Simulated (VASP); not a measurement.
Write the native input for VASP 6.6.1 that does the following.

```
Task                   : single point
Functional             : PBE
Potentials or basis    : VASP PAW PBE potentials, release 64 (Ba_sv, Zr_sv, O)
Cutoff                 : 520 eV
k mesh                 : 6 × 6 × 6
Occupations            : gaussian, width 0.05 eV
Spin                   : non-collinear spin, zero start, spin-orbit coupling
Starting moments       : [[0.0, 0.0, 0.0], [0.0, 0.0, 0.0], [0.0, 0.0, 0.0], [0.0, 0.0, 0.0], [0.0, 0.0, 0.0]] μB
Hubbard terms          : Zr d U = 6.0 eV
Dipole correction      : no
Further INCAR settings : ALGO = Normal; EDIFF = 1e-06; NBANDS = 55
```

The structure of BaZrO3 lies in POSCAR:

```
BaZrO3
1.0
    4.2271748875      0.0000000000      0.0000000000
    0.0000000000      4.2271748875      0.0000000000
    0.0000000000      0.0000000000      4.2271748875
Ba Zr O
1 1 3
Direct
    0.0000000000      0.0000000000      0.0000000000
    0.5000000000      0.5000000000      0.5000000000
    0.0000000000      0.5000000000      0.5000000000
    0.5000000000      0.5000000000      0.0000000000
    0.5000000000      0.0000000000      0.5000000000
```

These files were run (other wordings do the same):

INCAR

```
SYSTEM = BaZrO3
  PREC = Accurate
  ENCUT = 520
  EDIFF = 1E-6
  ISMEAR = 0
  SIGMA = 0.05
  LREAL = .FALSE.
  LASPH = .TRUE.
  NELM = 150
  ALGO = Normal
  ISIF = 2
  LWAVE = .FALSE.
  LCHARG = .FALSE.
  MAGMOM = 0 0 0 0 0 0 0 0 0 0 0 0 0 0 0
  LORBIT = 11
  LSORBIT = .TRUE.
  GGA_COMPAT = .FALSE.
  LORBMOM = .TRUE.
  LMAXMIX = 4
  LDAU = .TRUE.
  LDAUTYPE = 2
  LDAUL = -1 2 -1
  LDAUU = 0 6 0
  LDAUJ = 0 0 0
  LDAUPRINT = 1
  GGA = PE
  NBANDS = 55
```

KPOINTS

```
Automatic mesh
0
G
  6 6 6
  0 0 0
```

Potentials or basis: VASP PAW PBE potentials, release 64 (Ba_sv, Zr_sv, O).

Command:

```console
$ cat potpaw_PBE.64/Ba_sv/POTCAR potpaw_PBE.64/Zr_sv/POTCAR potpaw_PBE.64/O/POTCAR > POTCAR
$ mpirun -np 1 vasp_ncl > vasp.out
```

Results of the run:

```json
{"Pressure": "6.7 GPa", "Net moment": "0.00 μB per cell", "Valence electrons inside the program's atomic spheres": "Ba 7.90; Zr 9.44; O 5.06"}
```

Caveat: the cell stands under pressure.

Wall time 73 s on 1 thread of Intel(R) Xeon(R) 6975P-C (Granite Rapids), on a shared host, peak memory 0.37 GiB.
